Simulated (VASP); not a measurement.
# RbZnCl3 (Pm-3m) in VASP: further runs, part 2 of 2

VASP 6.6.1. Earlier steps stand in the parts before.

## 3. Single point, r2SCAN

This run uses another cell than the first one, of 24.08 Å³/atom.

Input file POSCAR:

```
RbZnCl3
1.0
    4.9380677922      0.0000000000      0.0000000000
    0.0000000000      4.9380677922      0.0000000000
    0.0000000000      0.0000000000      4.9380677922
Rb Zn Cl
1 1 3
Direct
    0.0000000000      0.0000000000      0.0000000000
    0.5000000000      0.5000000000      0.5000000000
    0.5000000000      0.5000000000      0.0000000000
    0.5000000000      0.0000000000      0.5000000000
    0.0000000000      0.5000000000      0.5000000000
```

Input file INCAR.step1:

```
SYSTEM = RbZnCl3
PREC = Accurate
ENCUT = 550
ISMEAR = 0
SIGMA = 0.01
LREAL = .False.
LASPH = .True.
NELM = 120
NBANDS = 29
GGA = PE
ALGO = Normal
EDIFF = 1E-5
LWAVE = .True.
LCHARG = .False.
GGA_COMPAT = .False.
```

Input file INCAR.step2:

```
SYSTEM = RbZnCl3
PREC = Accurate
ENCUT = 550
EDIFF = 1E-6
ISMEAR = 0
SIGMA = 0.01
LREAL = .False.
LASPH = .True.
NELM = 120
ALGO = Normal
ISIF = 2
LWAVE = .False.
LCHARG = .False.
METAGGA = R2SCAN
LMIXTAU = .True.
NBANDS = 29
ISTART = 1
GGA_COMPAT = .False.
```

Input file KPOINTS:

```
regular mesh
0
Gamma
  4 4 4
  0 0 0
```

Potentials or basis: VASP PAW PBE potentials, release 64 (Rb_sv, Zn, Cl).

Launch:

```bash
$ cat potpaw_PBE.64/Rb_sv/POTCAR potpaw_PBE.64/Zn/POTCAR potpaw_PBE.64/Cl/POTCAR > POTCAR
$ cp INCAR.step1 INCAR
$ mpirun -np 1 vasp_std > vasp.out
$ cp INCAR.step2 INCAR
$ mpirun -np 1 vasp_std > vasp.out
```

OUTCAR:

```text
SYSTEM = RbZnCl3
   PREC = Accurate
   ENCUT = 550
   EDIFF = 1E-6
   ISMEAR = 0
   LREAL = .False.
   LASPH = .True.
   NELM = 120
   ISIF = 2
   METAGGA = R2SCAN
   ISTART = 1

 ion  position               nearest neighbor table
   1  0.000  0.000  0.000-   3 3.49   4 3.49   5 3.49   4 3.49   5 3.49   3 3.49   5 3.49   5 3.49
                             3 3.49   4 3.49   4 3.49   3 3.49   2 4.28   2 4.28   2 4.28   2 4.28
   2  0.500  0.500  0.500-   3 2.47   4 2.47   5 2.47   3 2.47   4 2.47   5 2.47   1 4.28   1 4.28
                             1 4.28   1 4.28   1 4.28   1 4.28   1 4.28   1 4.28
   3  0.500  0.500  0.000-   2 2.47   2 2.47   1 3.49   1 3.49   1 3.49   1 3.49
   4  0.500  0.000  0.500-   2 2.47   2 2.47   1 3.49   1 3.49   1 3.49   1 3.49
   5  0.000  0.500  0.500-   2 2.47   2 2.47   1 3.49   1 3.49   1 3.49   1 3.49

  LATTYP: Found a simple cubic cell.
 ALAT       =     4.9380677922

  Lattice vectors:

 A1 = (   4.9380677922,   0.0000000000,   0.0000000000)
 A2 = (   0.0000000000,   4.9380677922,   0.0000000000)
 A3 = (   0.0000000000,   0.0000000000,   4.9380677922)

Analysis of symmetry for initial positions (statically):
=====================================================================
 Subroutine PRICEL returns:
 Original cell was already a primitive cell.
[... 167 lines left out ...]
 Fermi energy:        -0.1770356638

 k-point     1 :       0.0000    0.0000    0.0000
  band No.  band energies     occupation
      1     -25.1312      2.00000
      2     -14.7484      2.00000
      3     -13.7817      2.00000
      4     -13.7817      2.00000
      5      -8.7247      2.00000
      6      -8.7247      2.00000
[... 309 lines left out ...]
     28       9.6710      0.00000
     29       9.6710      0.00000

------------------------ aborting loop because EDIFF is reached ----------------------------------------

  FORCE on cell =-STRESS in cart. coord.  units (eV):
  Direction    XX          YY          ZZ          XY          YZ          ZX
  --------------------------------------------------------------------------------------
  -------------------------------------------------------------------------------------
  Total        0.0457473      0.0457473      0.0457473     -0.0000000      0.0000000     -0.0000000
  in kB        0.6087021      0.6087021      0.6087021     -0.0000000      0.0000000     -0.0000000
  external PRESSURE =       0.6087021 kB  Pullay stress =       0.0000000 kB

 VOLUME and BASIS-vectors are now :
 -----------------------------------------------------------------------------
  energy-cutoff  :      550.00
  volume of cell :      120.41
      direct lattice vectors                 reciprocal lattice vectors
     4.938067792  0.000000000  0.000000000     0.202508358  0.000000000  0.000000000
     0.000000000  4.938067792  0.000000000     0.000000000  0.202508358  0.000000000
     0.000000000  0.000000000  4.938067792     0.000000000  0.000000000  0.202508358

 POSITION                                       TOTAL-FORCE (eV/Angst)
 -----------------------------------------------------------------------------------
      0.00000      0.00000      0.00000         0.000000      0.000000      0.000000
      2.46903      2.46903      2.46903         0.000000      0.000000      0.000000
      2.46903      2.46903      0.00000         0.000000      0.000000      0.000000
      2.46903      0.00000      2.46903         0.000000      0.000000      0.000000
      0.00000      2.46903      2.46903         0.000000      0.000000      0.000000
 -----------------------------------------------------------------------------------
    total drift:                               -0.000000      0.000000     -0.000000

  FREE ENERGIE OF THE ION-ELECTRON SYSTEM (eV)
  ---------------------------------------------------
  free  energy   TOTEN  =       -49.4445838793 eV

  energy  without entropy=      -49.4445838793  energy(sigma->0) =      -49.44458388
```

OUTCAR.step1:

```text
SYSTEM = RbZnCl3
   PREC = Accurate
   ENCUT = 550
   ISMEAR = 0
   LREAL = .False.
   LASPH = .True.
   NELM = 120
[... 537 lines left out ...]
      2.46903      2.46903      0.00000         0.000000      0.000000      0.000000
      2.46903      0.00000      2.46903         0.000000      0.000000      0.000000
      0.00000      2.46903      2.46903         0.000000      0.000000      0.000000
 -----------------------------------------------------------------------------------
    total drift:                               -0.000000      0.000000     -0.000000

  FREE ENERGIE OF THE ION-ELECTRON SYSTEM (eV)
  ---------------------------------------------------
  free  energy   TOTEN  =       -14.6091599368 eV

  energy  without entropy=      -14.6091599368  energy(sigma->0) =      -14.60915994
```

Wall time 2.6 min (1 thread of Intel Xeon (Emerald Rapids), shared host); peak memory 0.28 GiB.

Results:

* Free energy: -49.4446 eV
* Pressure: 0.1 GPa
* Band gap on the k mesh: 2.19 eV (least direct gap 2.63 eV)

Caveat: the PAW data sets were made with another functional, which shifts forces and pressure a little.

## 4. Single point, r2SCAN (25.53 Å³/atom)

This run uses another cell than the first one, of 25.53 Å³/atom.

POSCAR: that of step 3 with these lines changed.

```diff
@@ -2,5 +2,5 @@
 1.0
-    4.9380677922      0.0000000000      0.0000000000
-    0.0000000000      4.9380677922      0.0000000000
-    0.0000000000      0.0000000000      4.9380677922
+    5.0349172389      0.0000000000      0.0000000000
+    0.0000000000      5.0349172389      0.0000000000
+    0.0000000000      0.0000000000      5.0349172389
 Rb Zn Cl
```

Input file INCAR.step1:

```
ALGO = Normal ; EDIFF = 1E-5
ENCUT = 550 ; GGA = PE
GGA_COMPAT = F ; ISMEAR = 0
LASPH = T ; LCHARG = F
LREAL = F ; LWAVE = T
NBANDS = 29 ; NELM = 120
PREC = Accurate ; SIGMA = 0.01
```

Input file INCAR.step2:

```
ALGO = Normal ; EDIFF = 1E-6
ENCUT = 550 ; GGA_COMPAT = F
ISIF = 2 ; ISMEAR = 0
ISTART = 1 ; LASPH = T
LCHARG = T ; LELF = T
LMIXTAU = T ; LREAL = F
LVHAR = T ; LWAVE = F
METAGGA = R2SCAN ; NBANDS = 29
NELM = 120 ; PREC = Accurate
SIGMA = 0.01
```

Input file KPOINTS:

```
k-points
0
Gamma
  4 4 4
```

Launch:

```bash
$ cat potpaw_PBE.64/Rb_sv/POTCAR potpaw_PBE.64/Zn/POTCAR potpaw_PBE.64/Cl/POTCAR > POTCAR
$ cp INCAR.step1 INCAR
$ mpirun -np 1 vasp_std > vasp.out
$ cp INCAR.step2 INCAR
$ mpirun -np 1 vasp_std > vasp.out
```

Run time: 5.1 min. Hardware: 1 thread of Intel Xeon 8481C, shared host; peak memory 0.28 GiB.

Results (log left out):

* Free energy: -49.3979 eV
* Pressure: -2.1 GPa
* Band gap on the k mesh: 1.98 eV (least direct gap 2.40 eV)

Levels at points of the mesh, in eV from the valence-band top:
```csv
k point,band 17,band 18,band 19,band 20,band 21,band 22,band 23,band 24,band 25,band 26
"(0.00, 0.00, 0.00)",-0.73,-0.73,-0.42,-0.42,-0.42,1.98,6.51,7.54,7.54,8.62
"(0.50, 0.00, 0.00)",-0.95,-0.91,-0.91,-0.62,-0.62,4.69,8.29,8.81,9.03,9.11
"(0.50, 0.50, 0.00)",-1.08,-1.02,-1.02,-0.18,-0.02,6.56,8.04,8.04,9.71,9.73
"(0.50, 0.50, 0.50)",-0.17,-0.17,0.00,0.00,0.00,6.95,6.95,6.95,7.98,8.57
```

Caveat: the PAW data sets were made with another functional, which shifts forces and pressure a little. A k mesh can miss the band edges.

## 5. Overview

```tsv
cell	gap on the mesh (eV)	pressure (GPa)
a = 4.888 Å, 5 atoms	2.30	1.4
a = 4.938 Å, 5 atoms	2.19	0.1
a = 5.035 Å, 5 atoms	1.98	-2.1
```

Alike in all rows: task single point; level r2SCAN; potentials or basis VASP PAW PBE potentials, release 64 (Rb_sv, Zn, Cl); no spin polarisation; k mesh 4 × 4 × 4; cutoff (eV) 550; smearing gaussian 0.01 eV.

Caveats: the PAW data sets were made with another functional, which shifts forces and pressure a little.

Absolute energies hang on the potentials; compare differences alone.
